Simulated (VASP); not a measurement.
# ZnS (F-43m) in VASP: notebook

ZnS is run at these levels: r2SCANh, PBE0; tasks: single point.

All numbers are computed with VASP 6.6.1; they aren't measurements. Logs are shortened: lines on timing, memory, paths and dates and some standing lists are left out, and cuts for length are marked.

**1. The cell of the first run**

It takes space group F-43m (No. 216, cubic). The conventional cell has a = 5.331 Å, b = 5.331 Å, c = 5.331 Å, α = 90.00°, β = 90.00°, γ = 90.00°. Zn (site symmetry -43m) has 4 S at 2.31 Å within 3.1 Å. S (site symmetry -43m) has 4 Zn at 2.31 Å within 3.1 Å.

**2. Single point, r2SCANh**

POSCAR reads:

```
ZnS
1.0
    0.0000000000      2.6654820099      2.6654820099
    2.6654820099      0.0000000000      2.6654820099
    2.6654820099      2.6654820099      0.0000000000
Zn S
1 1
Direct
    0.7500000000      0.7500000000      0.7500000000
    0.0000000000      0.0000000000      0.0000000000
```

INCAR.step1 reads:

```
PREC = Accurate
ENCUT = 520
EDIFF = 1E-5
ISMEAR = -1
SIGMA = 0.05
LREAL = F
LASPH = T
NELM = 100
ALGO = Normal
ISIF = 2
LWAVE = T
LCHARG = F
NBANDS = 16
GGA = PE
```

INCAR.step2 reads:

```
PREC = Accurate
ENCUT = 520
EDIFF = 1E-6
ISMEAR = -1
SIGMA = 0.05
LREAL = F
LASPH = T
NELM = 100
ALGO = Normal
ISIF = 2
LWAVE = F
LCHARG = F
METAGGA = R2SCAN
LHFCALC = T
AEXX = 0.1
LMIXTAU = T
PRECFOCK = Normal
NBANDS = 16
ISTART = 1
```

KPOINTS reads:

```
Automatic mesh
0
Gamma
  5 5 5
```

Potentials or basis: VASP PAW PBE potentials, release 64 (Zn, S).

Launch:

```console
cat potpaw_PBE.64/Zn/POTCAR potpaw_PBE.64/S/POTCAR > POTCAR
cp INCAR.step1 INCAR
mpirun -np 1 vasp_std > vasp.out
cp INCAR.step2 INCAR
mpirun -np 1 vasp_std > vasp.out
```

OUTCAR:

```text
PREC = Accurate
   ENCUT = 520
   EDIFF = 1E-6
   ISMEAR = -1
   LREAL = F
   LASPH = T
   NELM = 100
   ISIF = 2
   METAGGA = R2SCAN
   LHFCALC = T
   AEXX = 0.1
   PRECFOCK = Normal
   ISTART = 1

 ion  position               nearest neighbor table
   1  0.750  0.750  0.750-   2 2.31   2 2.31   2 2.31   2 2.31
   2  0.000  0.000  0.000-   1 2.31   1 2.31   1 2.31   1 2.31

  LATTYP: Found a face centered cubic cell.
 ALAT       =     5.3309640198

  Lattice vectors:

 A1 = (   0.0000000000,   2.6654820099,   2.6654820099)
 A2 = (   2.6654820099,   0.0000000000,   2.6654820099)
 A3 = (   2.6654820099,   2.6654820099,   0.0000000000)

Analysis of symmetry for initial positions (statically):
=====================================================================
 Subroutine PRICEL returns:
 Original cell was already a primitive cell.

 Routine SETGRP: Setting up the symmetry group for a
 face centered cubic supercell.

 Subroutine GETGRP returns: Found 24 space group operations
 (whereof 24 operations were pure point group operations)
 out of a pool of 48 trial point group operations.

The static configuration has the point symmetry T_d .

Analysis of symmetry for dynamics (positions and initial velocities):
=====================================================================
 Subroutine PRICEL returns:
 Original cell was already a primitive cell.

 Routine SETGRP: Setting up the symmetry group for a
 face centered cubic supercell.

 Subroutine GETGRP returns: Found 24 space group operations
 (whereof 24 operations were pure point group operations)
 out of a pool of 48 trial point group operations.

The dynamic configuration has the point symmetry T_d .

 Subroutine INISYM returns: Found 24 space group operations
 (whereof 24 operations are pure point group operations),
 and found     1 'primitive' translations

----------------------------------------------------------------------------------------

                                     Primitive cell

  volume of cell :      37.8754

  direct lattice vectors                    reciprocal lattice vectors
     0.000000000  2.665482010  2.665482010    -0.187583333  0.187583333  0.187583333
     2.665482010  0.000000000  2.665482010     0.187583333 -0.187583333  0.187583333
     2.665482010  2.665482010  0.000000000     0.187583333  0.187583333 -0.187583333

  length of vectors
     3.769560809  3.769560809  3.769560809     0.324903864  0.324903864  0.324903864

  position of ions in fractional coordinates (direct lattice)
     0.750000000  0.750000000  0.750000000
     0.000000000  0.000000000  0.000000000

  ion indices of the primitive-cell ions
   primitive index   ion index
                 1           1
                 2           2

----------------------------------------------------------------------------------------

 KPOINTS: Automatic mesh

Automatic generation of k-mesh.
 Grid dimensions read from file:
 generate k-points for:    5    5    5

 Generating k-lattice:

  Cartesian coordinates                     Fractional coordinates (reciprocal lattice)
    -0.037516667  0.037516667  0.037516667     0.200000000  0.000000000  0.000000000
     0.037516667 -0.037516667  0.037516667     0.000000000  0.200000000  0.000000000
     0.037516667  0.037516667 -0.037516667     0.000000000  0.000000000  0.200000000

  Length of vectors
     0.064980773  0.064980773  0.064980773

  Shift w.r.t. Gamma in fractional coordinates (k-lattice)
     0.000000000  0.000000000  0.000000000

 Subroutine IBZKPT returns following result:
 ===========================================

 Found     10 irreducible k-points:

 Following reciprocal coordinates:
            Coordinates               Weight
  0.000000  0.000000  0.000000      1.000000
  0.200000  0.000000  0.000000      8.000000
  0.400000  0.000000  0.000000      8.000000
  0.200000  0.200000  0.000000      6.000000
  0.400000  0.200000  0.000000     24.000000
 -0.400000  0.200000  0.000000     24.000000
 -0.200000  0.200000  0.000000     12.000000
  0.400000  0.400000  0.000000      6.000000
 -0.400000  0.400000  0.000000     12.000000
 -0.400000  0.400000  0.200000     24.000000
   k-points           NKPTS =     10   k-points in BZ     NKDIM =    125   number of bands    NBANDS=     16
   number of dos      NEDOS =    301   number of ions     NIONS =      2
   total plane-waves  NPLWV =  21952
   dimension x,y,z NGX =    28 NGY =   28 NGZ =   28
   dimension x,y,z NGXF=    56 NGYF=   56 NGZF=   56
   ions per type =               1   1
   NGX,Y,Z   is equivalent  to a cutoff of  12.35, 12.35, 12.35 a.u.
   NGXF,Y,Z  is equivalent  to a cutoff of  24.70, 24.70, 24.70 a.u.
 SYSTEM =  unknown system
   PREC   = accura    normal or accurate (medium, high low for compatibility)
   ISTART =      1    job   : 0-new  1-cont  2-samecut
   ICHARG =      0    charge: 1-file 2-atom 10-const
   ISPIN  =      1    spin polarized calculation?
   LNONCOLLINEAR =      F non collinear calculations
   LSORBIT =      F    spin-orbit coupling
   LASPH  =      T    aspherical Exc in radial PAW
   ENCUT  =  520.0 eV  38.22 Ry    6.18 a.u.   7.01  7.01  7.01*2*pi/ulx,y,z
   NELM   =    100;   NELMIN=  2; NELMDL=  0     # of ELM steps
   EDIFF  = 0.1E-05   stopping-criterion for ELM
   LREAL  =      F    real-space projection
   EDIFFG = 0.1E-04   stopping-criterion for IOM
   NSW    =      0    number of steps for IOM
   IBRION =     -1    ionic relax: 0-MD 1-quasi-New 2-CG
   NFREE  =      0    steps in history (QN), initial steepest desc. (CG)
   ISIF   =      2    stress and relaxation
   ISYM   =      3    0-nonsym 1-usesym 2-fastsym
   POTIM  = 0.5000    time-step for ionic-motion
   TEBEG  =    0.0;   TEEND  =   0.0 temperature during run
   PSTRESS=    0.0 pullay stress
   NELECT =      18.0000    total number of electrons
   NUPDOWN=      -1.0000    fix difference up-down
   EMIN   =  10.00;   EMAX   =-10.00  energy-range for DOS
   EFERMI =   0.00;   METHOD = LEGACY
   ISMEAR =    -1;   SIGMA  =   0.05  broadening in eV -4-tet -1-fermi 0-gaus
   EFERMI_NEDOS =   21; number of points for ismear=-14 and -15
   IALGO  =     38    algorithm
   IMIX   =      1    mixing-type and parameters
     AMIX     =   0.40;   BMIX     =  1.00
     AMIX_MAG =   1.60;   BMIX_MAG =  1.00
  volume/ion in A,a.u.               =      18.94       127.80
  Fermi-wavevector in a.u.,A,eV,Ry     =   1.277556  2.414231 22.206736  1.632149
  Thomas-Fermi vector in A             =   2.410149
   LORBIT       =      0    0 simple, 1 ext, 2 COOP (PROOUT), +10 PAW based schemes
   METAGGA = R2SCAN    functional components
   LHFCALC =     T    Hartree Fock is set to
   PRECFOCK=normal    Normal, Fast or Accurate (Low or Medium for compatibility)
   ENCUT4O =  -1.0   cutoff for four orbital integrals eV
   NKREDX  =     1    reduce k-point grid by
   NKREDY  =     1    reduce k-point grid by
   NKREDZ  =     1    reduce k-point grid by
   AEXX    =    0.1000 exact exchange contribution
   HFSCREEN=    0.0000 screening length (either q_TF or 0.3 A-1)
   HFSCREENC=   0.0000 screening length for correlation (either q_TF or 0.3 A-1)
   ENCUTFOCK=  -1.0 apply spherical cutoff to Coloumb kernel
   IVDW    =     0    specifies the selected vdW correction
   LEPSILON=     F    determine dielectric tensor
   LRPA    =     F    only Hartree local field effects (RPA)
 non-spin polarized calculation
  energy-cutoff  :      520.00
  volume of cell :       37.88
 maximum number of plane-waves:      1032
  NGX = 24; NGY = 24; NGZ = 24

 number of electron      18.0000019 magnetization

 Free energy of the ion-electron system (eV)
  ---------------------------------------------------
  ext. energy  EPLUGINS =         0.00000000
  ---------------------------------------------------
  free energy    TOTEN  =       -18.53668196 eV

  energy without entropy =      -18.53668196  energy(sigma->0) =      -18.53668196

 E-fermi :   2.9229     XC(G=0):  -9.5582

 val. band max:        1.8254890655   @ k =   0.0000   0.0000   0.0000
 cond. band min:       5.3775704530   @ k =   0.0000   0.0000   0.0000
 fundamental gap:      3.5520813875
 Fermi energy:         2.9228506079

 k-point     1 :       0.0000    0.0000    0.0000
  band No.  band energies     occupation
      1     -12.5644      2.00000
      2      -5.4438      2.00000
      3      -5.4438      2.00000
      4      -5.4438      2.00000
      5      -4.8822      2.00000
      6      -4.8822      2.00000
[... 8 lines left out ...]
     15      14.9830      0.00000
     16      15.4197      0.00000

 k-point     2 :       0.2000    0.0000    0.0000
  band No.  band energies     occupation
      1     -12.2433      2.00000
      2      -5.4056      2.00000
      3      -5.3902      2.00000
      4      -5.3902      2.00000
      5      -4.8838      2.00000
      6      -4.8838      2.00000
[... 8 lines left out ...]
     15      14.0432      0.00000
     16      15.8439      0.00000

 k-point     3 :       0.4000    0.0000    0.0000
  band No.  band energies     occupation
      1     -11.6332      2.00000
      2      -5.3218      2.00000
      3      -5.3217      2.00000
      4      -5.0029      2.00000
      5      -4.8599      2.00000
      6      -4.8598      2.00000
[... 8 lines left out ...]
     15      15.7728      0.00000
     16      15.7728      0.00000

 k-point     4 :       0.2000    0.2000    0.0000
  band No.  band energies     occupation
      1     -12.1358      2.00000
      2      -5.4638      2.00000
      3      -5.3359      2.00000
      4      -5.3358      2.00000
      5      -4.9190      2.00000
      6      -4.8537      2.00000
[... 8 lines left out ...]
     15      15.5310      0.00000
     16      18.4929      0.00000
[... 58 lines left out ...]
 k-point     8 :       0.4000    0.4000    0.0000
  band No.  band energies     occupation
      1     -11.3203      2.00000
      2      -5.4168      2.00000
      3      -5.1123      2.00000
      4      -5.1123      2.00000
      5      -4.8075      2.00000
      6      -4.7858      2.00000
[... 8 lines left out ...]
     15      16.7924      0.00000
     16      19.5888      0.00000

 k-point     9 :      -0.4000    0.4000    0.0000
  band No.  band energies     occupation
      1     -11.1705      2.00000
      2      -5.3348      2.00000
      3      -5.1086      2.00000
      4      -5.0325      2.00000
      5      -4.8311      2.00000
      6      -4.5060      2.00000
[... 8 lines left out ...]
     15      16.3237      0.00000
     16      19.1334      0.00000

 k-point    10 :      -0.4000    0.4000    0.2000
  band No.  band energies     occupation
      1     -11.2552      2.00000
      2      -5.2840      2.00000
      3      -5.1864      2.00000
      4      -4.9993      2.00000
      5      -4.8662      2.00000
      6      -4.5972      2.00000
[... 8 lines left out ...]
     15      16.9253      0.00000
     16      19.3540      0.00000

------------------------ aborting loop because EDIFF is reached ----------------------------------------

  FORCE on cell =-STRESS in cart. coord.  units (eV):
  Direction    XX          YY          ZZ          XY          YZ          ZX
  --------------------------------------------------------------------------------------
  -------------------------------------------------------------------------------------
  Total        0.6782287      0.6782287      0.6782287      0.0000000      0.0000000     -0.0000000
  in kB       28.6899315     28.6899315     28.6899315      0.0000000      0.0000000     -0.0000000
  external PRESSURE =      28.6899315 kB  Pullay stress =       0.0000000 kB

 VOLUME and BASIS-vectors are now :
 -----------------------------------------------------------------------------
  energy-cutoff  :      520.00
  volume of cell :       37.88
      direct lattice vectors                 reciprocal lattice vectors
     0.000000000  2.665482010  2.665482010    -0.187583333  0.187583333  0.187583333
     2.665482010  0.000000000  2.665482010     0.187583333 -0.187583333  0.187583333
     2.665482010  2.665482010  0.000000000     0.187583333  0.187583333 -0.187583333

 POSITION                                       TOTAL-FORCE (eV/Angst)
 -----------------------------------------------------------------------------------
      3.99822      3.99822      3.99822         0.000000      0.000000      0.000000
      0.00000      0.00000      0.00000        -0.000000     -0.000000     -0.000000
 -----------------------------------------------------------------------------------
    total drift:                                0.000066      0.000051      0.000041

  FREE ENERGIE OF THE ION-ELECTRON SYSTEM (eV)
  ---------------------------------------------------
  free  energy   TOTEN  =       -18.5366819639 eV

  energy  without entropy=      -18.5366819638  energy(sigma->0) =      -18.53668196
```

Run time: 32 min. Hardware: 1 thread of Intel Xeon Platinum 8375C at 2.90GHz (Ice Lake), shared host; peak memory 0.17 GiB.

Results:

| Quantity | Value |
| --- | --- |
| Free energy | -18.5367 eV |
| Pressure | 2.9 GPa |
| Band gap on the k mesh | 3.55 eV |

Caveat: the PAW data sets were made with another functional, which shifts forces and pressure a little.

**3. Single point, r2SCANh**

This run uses another cell than the first one, of 19.33 Å³/atom.

POSCAR reads:

```
ZnS
1.0
    0.0000000000      2.6838652254      2.6838652254
    2.6838652254      0.0000000000      2.6838652254
    2.6838652254      2.6838652254      0.0000000000
Zn S
1 1
Direct
    0.7500000000      0.7500000000      0.7500000000
    0.0000000000      0.0000000000      0.0000000000
```

INCAR.step1 reads:

```
SYSTEM = ZnS
  PREC = Accurate
  ENCUT = 520
  EDIFF = 1E-5
  ISMEAR = -1
  SIGMA = 0.05
  LREAL = .FALSE.
  LASPH = .TRUE.
  NELM = 80
  ALGO = Normal
  ISIF = 2
  LWAVE = .TRUE.
  LCHARG = .FALSE.
  GGA = PE
  NBANDS = 16
```

INCAR.step2 reads:

```
SYSTEM = ZnS
  PREC = Accurate
  ENCUT = 520
  EDIFF = 1E-6
  ISMEAR = -1
  SIGMA = 0.05
  LREAL = .FALSE.
  LASPH = .TRUE.
  NELM = 80
  ALGO = Normal
  ISIF = 2
  LWAVE = .FALSE.
  LCHARG = .FALSE.
  METAGGA = R2SCAN
  LHFCALC = .TRUE.
  AEXX = 0.1
  LMIXTAU = .TRUE.
  PRECFOCK = Normal
  ISTART = 1
  NBANDS = 16
```

KPOINTS reads:

```
Automatic mesh
0
G
  5 5 5
  0 0 0
```

Potentials or basis: VASP PAW PBE potentials, release 64 (Zn, S).

Launch:

```console
cat potpaw_PBE.64/Zn/POTCAR potpaw_PBE.64/S/POTCAR > POTCAR
cp INCAR.step1 INCAR
mpirun -np 1 vasp_std > vasp.out
cp INCAR.step2 INCAR
mpirun -np 1 vasp_std > vasp.out
```

Wall time 27 min (1 thread of Intel Xeon Platinum 8375C at 2.90GHz (Ice Lake), shared host); peak memory 0.17 GiB.

Results (log left out):

- Free energy: -18.5462 eV
- Pressure: 1.1 GPa
- Band gap on the k mesh: 3.45 eV

Levels at points of the mesh, in eV from the valence-band top:
| k point | band 7 | band 8 | band 9 | band 10 | band 11 | band 12 |
| --- | --- | --- | --- | --- | --- | --- |
| (0.00, 0.00, 0.00) | 0.00 | 0.00 | 0.00 | 3.45 | 7.63 | 7.63 |

Caveat: the PAW data sets were made with another functional, which shifts forces and pressure a little.

(Continued in part 2 of 2.)
